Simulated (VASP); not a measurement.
# Si12N16O (a cell with a defect) in VASP: single point with PBE

Aim: the single point of Si12N16O (a cell with a defect) with PBE.

Program: VASP 6.6.1. These are calculated values, not measurements. Logs are shortened: lines on timing, memory, paths and dates and some standing lists are left out, and cuts for length are marked.

**1. The cell of the first run**

The cell holds a defect, 29 atoms: a = 7.663 Å, b = 7.663 Å, c = 5.852 Å, α = 90.00°, β = 90.00°, γ = 120.00°.

**2. Single point, PBE**

Input file INCAR:

```
  PREC = Accurate
  ENCUT = 1000
  EDIFF = 1E-6
  ISMEAR = -1
  SIGMA = 0.01
  LREAL = Auto
  LASPH = T
  NELM = 120
  ALGO = Normal
  ISIF = 2
  LWAVE = F
  LCHARG = F
  GGA = PE
  NBANDS = 87
  GGA_COMPAT = F
```

Input file KPOINTS:

```
Automatic mesh
0
Gamma
  1 1 1
```

Input file POSCAR:

```
Si12N16O
1.0
    7.6633883300      0.0000000000      0.0000000000
   -3.8316941700      6.6366889800      0.0000000000
    0.0000000000      0.0000000000      5.8522780000
Si N O
12 16 1
Direct
    0.2309918134      0.8247330885      0.3801251410
    0.4059845982      0.2276433331      0.1300995954
    0.8250019241      0.5927803777      0.1319805724
    0.1842180666      0.4093556302      0.3801027566
    0.5942302849      0.7655452915      0.3801309507
    0.7833648783      0.1871146898      0.1397580566
    0.2319211827      0.8214645912      0.8801413740
    0.4059366439      0.2276053623      0.6301428264
    0.8250438287      0.5928673186      0.6282910689
    0.1868443642      0.4124867096      0.8801160847
    0.6111384334      0.7659849686      0.8802018633
    0.7833503477      0.1871529619      0.6202887149
    0.3363784417      0.6703532459      0.3801659798
    0.6684737648      0.3308915043      0.1328899618
    0.9683709160      0.6717718750      0.3801230905
    0.2995744104      0.9650313612      0.1287609714
    0.6539979187      0.6800832484      0.1372294686
    0.3253258159      0.2874172657      0.3801266789
    0.0431908215      0.3413200478      0.1300203100
    0.7175339055      0.0343205777      0.3800255217
    0.3463295490      0.6736116478      0.8801266789
    0.6684618592      0.3309436387      0.6273410115
    0.9664886533      0.6657720459      0.8801454750
    0.2995686522      0.9650135812      0.6314997339
    0.6542950454      0.6804757634      0.6231036871
    0.3368615889      0.2985794582      0.8801150595
    0.0431748224      0.3411737399      0.6301869118
    0.7203817794      0.0501311725      0.8800176615
   -0.1310738191     -0.0236857566     -0.1193764206
```

Potentials or basis: VASP PAW PBE potentials, release 64 (Si, N_h, O_h).

Run with:

```bash
$ cat potpaw_PBE.64/Si/POTCAR potpaw_PBE.64/N_h/POTCAR potpaw_PBE.64/O_h/POTCAR > POTCAR
$ mpirun -np 1 vasp_gam > vasp.out
```

OUTCAR:

```text
PREC = Accurate
   ENCUT = 1000
   EDIFF = 1E-6
   ISMEAR = -1
   LREAL = Auto
   LASPH = T
   NELM = 120
   ISIF = 2
   GGA = PE

 ion  position               nearest neighbor table
   1  0.231  0.825  0.380-  13 1.73  24 1.74  16 1.74  15 1.75   7 2.93   7 2.93   4 3.02   5 3.04
                             8 3.05   2 3.05   9 3.07   3 3.07
   2  0.406  0.228  0.130-  26 1.73  18 1.74  16 1.75  14 1.76   8 2.93   8 2.93   3 3.03   1 3.05
                             4 3.06  10 3.06   6 3.06   7 3.08
   3  0.825  0.593  0.132-  15 1.74  17 1.74  23 1.75  14 1.75   9 2.90   9 2.95   6 2.96  11 2.97
                             2 3.03   5 3.05   1 3.07   7 3.08
   4  0.184  0.409  0.380-  19 1.74  27 1.74  13 1.74  18 1.75  10 2.93  10 2.93   5 2.96  12 3.01
                             6 3.01   1 3.02   2 3.06   8 3.06
   5  0.594  0.766  0.380-  25 1.72  17 1.72  13 1.73  20 1.79  11 2.93  11 2.93   4 2.96   1 3.04
                             9 3.05   3 3.05  12 3.14   6 3.14
   6  0.783  0.187  0.140-  14 1.72  19 1.74  20 1.74  28 1.77  12 2.81   3 2.96   4 3.01  12 3.04
                             2 3.06  10 3.08   5 3.14
   7  0.232  0.821  0.880-  16 1.74  24 1.74  21 1.75  23 1.77   1 2.93   1 2.93  10 2.98   8 3.07
                             2 3.08   9 3.08   3 3.08  11 3.14
   8  0.406  0.228  0.630-  26 1.73  18 1.74  24 1.75  22 1.76   2 2.93   2 2.93   9 3.03   1 3.05
                             4 3.06  10 3.06  12 3.06   7 3.07
   9  0.825  0.593  0.628-  15 1.74  25 1.74  23 1.75  22 1.75   3 2.90   3 2.95  12 2.96  11 2.97
                             8 3.03   5 3.05   1 3.07   7 3.08
  10  0.187  0.412  0.880-  19 1.75  27 1.75  21 1.75  26 1.76   4 2.93   4 2.93   7 2.98  11 3.02
                             8 3.06   2 3.06   6 3.08  12 3.08
  11  0.611  0.766  0.880-  25 1.74  17 1.74  21 1.78  29 1.82  28 1.90   5 2.93   5 2.93   3 2.97
                             9 2.97  10 3.02   7 3.14
  12  0.783  0.187  0.620-  22 1.72  27 1.74  20 1.74  28 1.77   6 2.81   9 2.96   4 3.01   6 3.04
                             8 3.06  10 3.08   5 3.14
  13  0.336  0.670  0.380-   5 1.73   1 1.73   4 1.74
  14  0.668  0.331  0.133-   6 1.72   3 1.75   2 1.76
  15  0.968  0.672  0.380-   9 1.74   3 1.74   1 1.75
  16  0.300  0.965  0.129-   7 1.74   1 1.74   2 1.75
  17  0.654  0.680  0.137-   5 1.72  11 1.74   3 1.74
  18  0.325  0.287  0.380-   8 1.74   2 1.74   4 1.75
  19  0.043  0.341  0.130-   6 1.74   4 1.74  10 1.75
  20  0.718  0.034  0.380-   6 1.74  12 1.74   5 1.79
  21  0.346  0.674  0.880-   7 1.75  10 1.75  11 1.78
  22  0.668  0.331  0.627-  12 1.72   9 1.75   8 1.76
  23  0.966  0.666  0.880-   9 1.75   3 1.75   7 1.77
  24  0.300  0.965  0.631-   7 1.74   1 1.74   8 1.75
  25  0.654  0.680  0.623-   5 1.72  11 1.74   9 1.74
  26  0.337  0.299  0.880-   8 1.73   2 1.73  10 1.76
  27  0.043  0.341  0.630-  12 1.74   4 1.74  10 1.75
  28  0.720  0.050  0.880-  29 1.50   6 1.77  12 1.77  11 1.90
  29  0.869  0.976  0.881-  28 1.50  11 1.82

  LATTYP: Found a hexagonal cell.
 ALAT       =     7.6633883300
 C/A-ratio  =     0.7636671597

  Lattice vectors:

 A1 = (   7.6633883300,   0.0000000000,   0.0000000000)
 A2 = (  -3.8316941700,   6.6366889800,   0.0000000000)
 A3 = (   0.0000000000,   0.0000000000,   5.8522780000)

Analysis of symmetry for initial positions (statically):
=====================================================================
 Subroutine PRICEL returns:
 Original cell was already a primitive cell.

 Routine SETGRP: Setting up the symmetry group for a
 hexagonal supercell.

 Subroutine GETGRP returns: Found  1 space group operations
 (whereof  1 operations were pure point group operations)
 out of a pool of 24 trial point group operations.

The static configuration has the point symmetry C_1 .

Analysis of symmetry for dynamics (positions and initial velocities):
=====================================================================
 Subroutine PRICEL returns:
 Original cell was already a primitive cell.

 Routine SETGRP: Setting up the symmetry group for a
 hexagonal supercell.

 Subroutine GETGRP returns: Found  1 space group operations
 (whereof  1 operations were pure point group operations)
 out of a pool of 24 trial point group operations.

The dynamic configuration has the point symmetry C_1 .

 Subroutine INISYM returns: Found  1 space group operations
 (whereof  1 operations are pure point group operations),
 and found     1 'primitive' translations

----------------------------------------------------------------------------------------

                                     Primitive cell

  volume of cell :     297.6441

  direct lattice vectors                    reciprocal lattice vectors
     7.663388330  0.000000000  0.000000000     0.130490582  0.075338772  0.000000000
    -3.831694170  6.636688980  0.000000000     0.000000000  0.150677545  0.000000000
     0.000000000  0.000000000  5.852278000     0.000000000  0.000000000  0.170873632

  length of vectors
     7.663388330  7.663388339  5.852278000     0.150677545  0.150677545  0.170873632

  position of ions in fractional coordinates (direct lattice)
     0.230991813  0.824733088  0.380125141
     0.405984598  0.227643333  0.130099595
     0.825001924  0.592780378  0.131980572
     0.184218067  0.409355630  0.380102757
     0.594230285  0.765545291  0.380130951
     0.783364878  0.187114690  0.139758057
[... 21 lines left out ...]
     0.720381779  0.050131173  0.880017661
     0.868926181  0.976314243  0.880623579

  ion indices of the primitive-cell ions
   primitive index   ion index
                 1           1
                 2           2
                 3           3
                 4           4
                 5           5
                 6           6
[... 21 lines left out ...]
                28          28
                29          29

----------------------------------------------------------------------------------------

 KPOINTS: Automatic mesh

Automatic generation of k-mesh.
 Grid dimensions read from file:
 generate k-points for:    1    1    1

 Generating k-lattice:

  Cartesian coordinates                     Fractional coordinates (reciprocal lattice)
     0.130490582  0.075338772  0.000000000     1.000000000  0.000000000  0.000000000
     0.000000000  0.150677545  0.000000000     0.000000000  1.000000000  0.000000000
     0.000000000  0.000000000  0.170873632     0.000000000  0.000000000  1.000000000

  Length of vectors
     0.150677545  0.150677545  0.170873632

  Shift w.r.t. Gamma in fractional coordinates (k-lattice)
     0.000000000  0.000000000  0.000000000

 Subroutine IBZKPT returns following result:
 ===========================================

 Found      1 irreducible k-points:

 Following reciprocal coordinates:
            Coordinates               Weight
  0.000000  0.000000  0.000000      1.000000
   k-points           NKPTS =      1   k-points in BZ     NKDIM =      1   number of bands    NBANDS=     87
   number of dos      NEDOS =    301   number of ions     NIONS =     29
   total plane-waves  NPLWV = 384000
   dimension x,y,z NGX =    80 NGY =   80 NGZ =   60
   dimension x,y,z NGXF=   160 NGYF=  160 NGZF=  120
   ions per type =              12  16   1
   NGX,Y,Z   is equivalent  to a cutoff of  17.35, 17.35, 17.04 a.u.
   NGXF,Y,Z  is equivalent  to a cutoff of  34.71, 34.71, 34.09 a.u.
 SYSTEM =  unknown system
   PREC   = accura    normal or accurate (medium, high low for compatibility)
   ISTART =      0    job   : 0-new  1-cont  2-samecut
   ICHARG =      2    charge: 1-file 2-atom 10-const
   ISPIN  =      1    spin polarized calculation?
   LNONCOLLINEAR =      F non collinear calculations
   LSORBIT =      F    spin-orbit coupling
   LASPH  =      T    aspherical Exc in radial PAW
   ENCUT  = 1000.0 eV  73.50 Ry    8.57 a.u.  19.76 19.76 15.09*2*pi/ulx,y,z
   NELM   =    120;   NELMIN=  2; NELMDL= -5     # of ELM steps
   EDIFF  = 0.1E-05   stopping-criterion for ELM
   LREAL  =      T    real-space projection
   EDIFFG = 0.1E-04   stopping-criterion for IOM
   NSW    =      0    number of steps for IOM
   IBRION =     -1    ionic relax: 0-MD 1-quasi-New 2-CG
   NFREE  =      0    steps in history (QN), initial steepest desc. (CG)
   ISIF   =      2    stress and relaxation
   ISYM   =      2    0-nonsym 1-usesym 2-fastsym
   POTIM  = 0.5000    time-step for ionic-motion
   TEBEG  =    0.0;   TEEND  =   0.0 temperature during run
   PSTRESS=    0.0 pullay stress
   NELECT =     134.0000    total number of electrons
   NUPDOWN=      -1.0000    fix difference up-down
   EMIN   =  10.00;   EMAX   =-10.00  energy-range for DOS
   EFERMI =   0.00;   METHOD = LEGACY
   ISMEAR =    -1;   SIGMA  =   0.01  broadening in eV -4-tet -1-fermi 0-gaus
   EFERMI_NEDOS =   21; number of points for ismear=-14 and -15
   IALGO  =     38    algorithm
   IMIX   =      4    mixing-type and parameters
     AMIX     =   0.40;   BMIX     =  1.00
     AMIX_MAG =   1.60;   BMIX_MAG =  1.00
  volume/ion in A,a.u.               =      10.26        69.26
  Fermi-wavevector in a.u.,A,eV,Ry     =   1.254712  2.371062 21.419678  1.574302
  Thomas-Fermi vector in A             =   2.388504
   LORBIT       =      0    0 simple, 1 ext, 2 COOP (PROOUT), +10 PAW based schemes
   GGA     = PE    functional components
   LHFCALC =     F    Hartree Fock is set to
   AEXX    =    0.0000 exact exchange contribution
   IVDW    =     0    specifies the selected vdW correction
   LEPSILON=     F    determine dielectric tensor
   LRPA    =     F    only Hartree local field effects (RPA)
 non-spin polarized calculation
  energy-cutoff  :     1000.00
  volume of cell :      297.64
 maximum number of plane-waves:     10666
 NGX is ok and might be reduce to    80
   NGX = 39   NGY = 39   NGZ = 31

 number of electron     134.0000002 magnetization

 Free energy of the ion-electron system (eV)
  ---------------------------------------------------
  ext. energy  EPLUGINS =         0.00000000
  ---------------------------------------------------
  free energy    TOTEN  =      -228.46577847 eV

  energy without entropy =     -228.46577847  energy(sigma->0) =     -228.46577847

 E-fermi :   7.5132     XC(G=0): -10.8893

 val. band max:        7.2229459442   @ k =   0.0000   0.0000   0.0000
 cond. band min:      10.9325872026   @ k =   0.0000   0.0000   0.0000
 fundamental gap:      3.7096412584
 Fermi energy:         7.5132065703

 k-point     1 :       0.0000    0.0000    0.0000
  band No.  band energies     occupation
      1     -13.9903      2.00000
      2     -10.7324      2.00000
      3      -9.5565      2.00000
      4      -9.2576      2.00000
      5      -8.8960      2.00000
      6      -8.7833      2.00000
[... 71 lines left out ...]
     78      12.6778      0.00000
     79      13.2805      0.00000
 [bands above 79 left out]

------------------------ aborting loop because EDIFF is reached ----------------------------------------

  FORCE on cell =-STRESS in cart. coord.  units (eV):
  Direction    XX          YY          ZZ          XY          YZ          ZX
  --------------------------------------------------------------------------------------
  -------------------------------------------------------------------------------------
  Total       -8.2135782     -2.3855701     25.9955050     -2.6957986     -0.0130253     -0.0055251
  in kB      -44.2125669    -12.8411972    139.9302447    -14.5111146     -0.0701134     -0.0297406
  external PRESSURE =      27.6254935 kB  Pullay stress =       0.0000000 kB

 VOLUME and BASIS-vectors are now :
 -----------------------------------------------------------------------------
  energy-cutoff  :     1000.00
  volume of cell :      297.64
      direct lattice vectors                 reciprocal lattice vectors
     7.663388330  0.000000000  0.000000000     0.130490582  0.075338772  0.000000000
    -3.831694170  6.636688980  0.000000000     0.000000000  0.150677545  0.000000000
     0.000000000  0.000000000  5.852278000     0.000000000  0.000000000  0.170873632

 POSITION                                       TOTAL-FORCE (eV/Angst)
 -----------------------------------------------------------------------------------
     -1.38994      5.47350      2.22460        -0.006059     -0.002666     -0.009364
      2.23896      1.51080      0.76138        -0.008600      0.002728      0.010873
      4.05096      3.93410      0.77239         0.003379     -0.004677     -0.003928
     -0.15679      2.71677      2.22447        -0.000507     -0.003232     -0.011664
      1.62048      5.08069      2.22463         0.001562     -0.004243     -0.002558
      5.28626      1.24182      0.81790         0.002050     -0.010888     -0.009350
[... 21 lines left out ...]
      5.32848      0.33271      5.15011        -0.030621      0.020683      0.002988
      2.91798      6.47949      5.15365         0.058572     -0.000686     -0.000076
 -----------------------------------------------------------------------------------
    total drift:                                0.000570     -0.025989     -0.004650

  FREE ENERGIE OF THE ION-ELECTRON SYSTEM (eV)
  ---------------------------------------------------
  free  energy   TOTEN  =      -228.4657784724 eV

  energy  without entropy=     -228.4657784724  energy(sigma->0) =     -228.46577847
```

It took 2.6 min on 1 thread of Intel Xeon Platinum 8259CL at 2.50GHz (Skylake/Cascade Lake), shared host; peak memory 0.7 GiB.

Results:

| Item | Value |
| --- | --- |
| Free energy | -228.4658 eV |
| Pressure | 2.8 GPa |
| Largest force | 0.059 eV/Å |

Forces on the atoms (eV/Å):
```
Si  -0.006 -0.003 -0.009
Si  -0.009  0.003  0.011
Si   0.003 -0.005 -0.004
Si  -0.001 -0.003 -0.012
Si   0.002 -0.004 -0.003
Si   0.002 -0.011 -0.009
Si  -0.002  0.002  0.003
Si  -0.006  0.003  0.009
Si   0.002  0.001 -0.006
Si  -0.007 -0.005  0.004
Si  -0.004 -0.022  0.001
Si   0.003 -0.007  0.014
N    0.003  0.001  0.002
N   -0.005  0.002 -0.001
N    0.001 -0.002 -0.002
N   -0.003  0.000 -0.001
N   -0.001  0.010  0.002
N    0.002  0.002  0.001
N    0.003  0.001 -0.003
N   -0.001 -0.002 -0.001
N   -0.003  0.004  0.000
N   -0.004  0.002  0.000
N    0.006  0.004  0.001
N   -0.003  0.001  0.001
N   -0.001  0.007 -0.003
N   -0.002 -0.002  0.000
N    0.003  0.003  0.001
N   -0.031  0.021  0.003
O    0.059 -0.001  0.000
```

Caveat: the k points lie up to 1.07 Å⁻¹ apart, too coarse for converged energies, forces and pressures.
